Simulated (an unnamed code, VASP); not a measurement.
## One calculation of Li, two programs

```xyz
4
Lattice="0.0000 6.4150 6.4212 1.7759 0.0000 6.4212 1.7759 6.4150 0.0000" Properties=species:S:1:pos:R:3 pbc="T T T"
Li    1.7759    1.6677    6.4212
Li    0.8879    1.5398    3.2106
Li    1.7759   11.1623    6.4212
Li    0.8879    4.8751    3.2106
```

Alike in both runs: task single point; functional PBE; k mesh 12 × 12 × 12; occupations gaussian, width 0.1 eV; no spin polarisation.

|  | VASP | unnamed code |
| --- | --- | --- |
| version | VASP 6.6.1 | unnamed code |
| potentials or method | VASP PAW PBE potentials, release 64 (Li_sv) | scalar-relativistic, plane waves, PAW |
| plane-wave cutoff (eV) | 520 | 420 |
| valence electrons in the cell | 12 | 12 |

```tsv
	VASP	unnamed code	unnamed code less VASP
gap on the k mesh at the Fermi level (eV)	none	none	-
rms of the force components (eV/Å)	0.024	0.024	+0.0002
```

Atom by atom the forces differ by 0.000 eV/Å (rms over components). A gap of «none» marks a metal or a gap that the smearing closes.

Noted on VASP's run: the cutoff is under 1.25 times that of the potentials, so the pressure is a little rough.
